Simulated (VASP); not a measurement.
Crystal: MoS2.

```xyz
3
Lattice="1.6511 0.9166 6.1939 -1.6511 0.9166 6.1939 0.0000 -1.8332 6.1939" Properties=species:S:1:pos:R:3 pbc="T T T"
Mo    0.0000   -0.0077   -0.0002
S     0.0000    0.0045    7.7296
S     0.0000    0.0032    4.6585
```

This cell differs from its parent crystal: uniaxial x strain +4.0%.

Base run:

- Program: VASP 6.6.1
- Functional: PBE
- Potentials or basis: VASP PAW PBE potentials, release 64 (Mo_sv, S)
- Cutoff: 520 eV
- k mesh: 10 × 10 × 10
- Occupations: fermi-dirac, width 0.02 eV
- Spin: no spin polarisation

Its results: band gap on the k mesh 0.70 eV (least direct gap 1.62 eV); pressure -1.3 GPa; largest force 0.080 eV/Å.

The run is repeated on the same cell with these changes: functional from PBE to r2SCAN; occupations from fermi-dirac, width 0.02 eV to gaussian, width 0.01 eV. What comes out?

Band gap on the k mesh 0.76 eV (least direct gap 1.73 eV); pressure -2.5 GPa; largest force 0.051 eV/Å.

Caveats: the stress differs along the axes, from -6 to 2 GPa (at least some runs); the stress differs along the axes, from -7 to 1 GPa (at least some runs); the PAW data sets were made with another functional, which shifts forces and pressure a little (at least some runs).

A k mesh can miss the band edges.

Wall time of the runs with 3 atoms in the input: PBE single point, 4.6 min; r2SCAN single point, 20 min. They ran on one MPI rank of Intel Xeon 6975P-C (Granite Rapids). Launch command: `mpirun -np 1 vasp_std > vasp.out`. The times give a sense of scale, and aren't a controlled comparison. The hosts were shared with other jobs.
